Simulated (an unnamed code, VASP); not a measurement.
**O: VASP beside the unnamed code**

```
O
1.0
     0.00000    1.54560    4.70364
     1.55090    0.00000    4.70364
     1.55090    1.54560    0.00000
O
2
Direct
  0.06751 0.06751 0.93249
  0.93249 0.93249 0.06751
```

Change from the starting cell: volume 11.275 Å^3 an atom, stretch along c over the lengths across it, relative to the relaxed cell 1.1282.

Alike in both runs: task single point; functional PBEsol; k mesh 22 × 22 × 22; occupations gaussian, width 0.15 eV; no spin polarisation.

|  | VASP | unnamed code |
| --- | --- | --- |
| version | VASP 6.6.1 | unnamed code |
| potentials or method | VASP PAW PBE potentials, release 64 (O) | scalar-relativistic, plane waves, PAW |
| plane-wave cutoff (eV) | 600 | 520 |
| valence electrons in the cell | 12 | 12 |

```tsv
	VASP	unnamed code	unnamed code less VASP
gap on the k mesh at the Fermi level (eV)	none	none	-
pressure (GPa)	0.4	-1.8	-2.16
traceless stress, the component that is largest in VASP (GPa)	-29.63	-34.51	-4.882
rms of the force components (eV/Å)	1.829	2.320	+0.4911
```

VASP's potentials were made for PBE, not for PBEsol. Atom by atom the forces differ by 0.491 eV/Å (rms over components). A gap of «none» marks a metal or a gap that the smearing closes. With one functional, cell and mesh, what is left measures potentials, basis and numerics.

Noted on VASP's run: spin is off for a triplet molecule.

Cost of the runs:

- unnamed code: 19 s of wall time on 1 thread of an Arm Neoverse V2, started by `dft run input.yaml --threads 1 --pin off --max-ram 2048MiB --backend cpu --events-out ev --progress --plain --runs-dir out`.

Each run was timed once on a host shared with other jobs, which can slow it. A run may also have computed things that aren't shown. The unnamed code was a development build.
